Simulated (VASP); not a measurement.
Set up this calculation in VASP 6.6.1, as the native input.

| Item | Value |
| --- | --- |
| Task | single point |
| Functional | PBEsol |
| Potentials or basis | VASP PAW PBE potentials, release 64 (Cs_sv, Sn_d, I) |
| Cutoff | 520 eV |
| k mesh | 6 × 6 × 6 |
| Occupations | gaussian, width 0.03 eV |
| Spin | no spin polarisation |
| Dipole correction | no |
| Further INCAR settings | ALGO = Normal; EDIFF = 1e-07; NBANDS = 30 |

The structure of CsSnI3 lies in POSCAR:

```
CsSnI3
1.0
    6.2057000000      0.0000000000      0.0000000000
    0.0000000000      6.2057000000      0.0000000000
    0.0000000000      0.0000000000      6.2057000000
Cs Sn I
1 1 3
Direct
   -0.0227889450     -0.0227889450      0.0000000000
    0.5000000000      0.5000000000      0.5000000000
    0.0000000000      0.5000000000      0.5000000000
    0.5000000000      0.0000000000      0.5000000000
    0.5000000000      0.5000000000      0.0000000000
```

This cell differs from its parent crystal: +0.000) A along [1 1 0] and z.

These files were run (other wordings do the same):

INCAR

```
PREC     = Accurate       # precision mode
ENCUT    = 520            # plane-wave cutoff, eV
EDIFF    = 1E-7           # SCF threshold, eV
ISMEAR   = 0              # smearing method
SIGMA    = 0.03           # smearing width, eV
LREAL    = F              # projectors in reciprocal space
LASPH    = T              # aspherical terms in the spheres
NELM     = 80             # most SCF steps
ALGO     = Normal         # electronic algorithm
ISIF     = 2              # what is computed and relaxed
LWAVE    = F              # write WAVECAR
LCHARG   = F              # write CHGCAR
GGA      = PS             # functional
NBANDS   = 30             # bands
```

KPOINTS

```
Automatic mesh
0
Gamma
  6 6 6
```

Potentials or basis: VASP PAW PBE potentials, release 64 (Cs_sv, Sn_d, I).

Command:

```bash
$ cat potpaw_PBE.64/Cs_sv/POTCAR potpaw_PBE.64/Sn_d/POTCAR potpaw_PBE.64/I/POTCAR > POTCAR
$ mpirun -np 1 vasp_std > vasp.out
```

Results of the run:

```yaml
Pressure: -0.5 GPa
Largest_force: 0.013 eV/Å
Band_gap_on_the_k_mesh: 0.26 eV
```

Caveat: the cell differs from its parent crystal (+0.000) A along [1 1 0] and z); semilocal functionals underestimate gaps, and a narrow one can read as zero; the PAW data sets were made with another functional, which shifts forces and pressure a little; spin-orbit coupling is left out, which moves the levels of the heavy elements.

It took 9.1 min on 1 thread of Intel Xeon 8259CL, with other jobs on the host, peak memory 0.56 GiB.
